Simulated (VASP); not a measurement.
Here is a VASP 6.6.1 calculation.

The input INCAR:

```
  PREC = Accurate
  ENCUT = 520
  EDIFF = 1E-6
  ISMEAR = -1
  SIGMA = 0.0572
  LREAL = False
  LASPH = True
  NELM = 80
  ALGO = Normal
  ISIF = 2
  LWAVE = False
  LCHARG = False
  GGA = PE
  NBANDS = 54
```

The input KPOINTS:

```
Automatic mesh
0
Gamma
  4 4 4
```

File POSCAR:

```
CoTePb2F6
1.0
   -2.9781270000      2.9781270000      4.2104430000
    2.9781270000     -2.9781270000      4.2104430000
    2.9781270000      2.9781270000     -4.2104430000
Pb Co Te F
2 1 1 6
Direct
    0.2500000000      0.7500000000      0.5000000000
    0.7500000000      0.2500000000      0.5000000000
    0.0000000000      0.0000000000      0.0000000000
    0.5000000000      0.5000000000      0.0000000000
    0.2614500000      0.2614500000      0.5229000000
    0.2614500000      0.7385500000      0.0000000000
    0.7385500000      0.7385500000      0.4771000000
    0.7385500000      0.2614500000      0.0000000000
    0.2596000000      0.2596000000      0.0000000000
    0.7404000000      0.7404000000      0.0000000000
```

Potentials or basis: VASP PAW PBE potentials, release 64 (Pb_d, Co, Te, F).

The run is started by

```sh
$ cat potpaw_PBE.64/Pb_d/POTCAR potpaw_PBE.64/Co/POTCAR potpaw_PBE.64/Te/POTCAR potpaw_PBE.64/F/POTCAR > POTCAR
$ mpirun -np 1 vasp_std > vasp.out
```

Question: What does it give for the band gap on the k mesh?

Answer: Zero (an odd number of electrons rules out a gap without spin polarisation).

Question: Predict the pressure.

Answer: 18.5 GPa.

Stress tensor (GPa, compression positive):
```
18.72  0.00  0.00
 0.00 18.72  0.00
 0.00  0.00 17.99
```

Caveat: the cell stands under pressure; spin-orbit coupling is left out, which moves the levels of the heavy elements; an odd number of electrons without spin polarisation forces a metal; a magnetic or distorted state may lie lower; the run has no spin polarisation; semilocal functionals often make such compounds metallic where correlation or magnetic order opens a gap, which also shifts bond lengths. With open d or f shells a metallic result of PBE can be an artefact of self-interaction; +U or a hybrid may open a gap.

Run time: the PBE single point behind this (10 atoms in its input) needed 9.3 min (wall time) on one MPI rank of AMD EPYC 7R43 (Zen 3). The host was shared, so the time is rough.
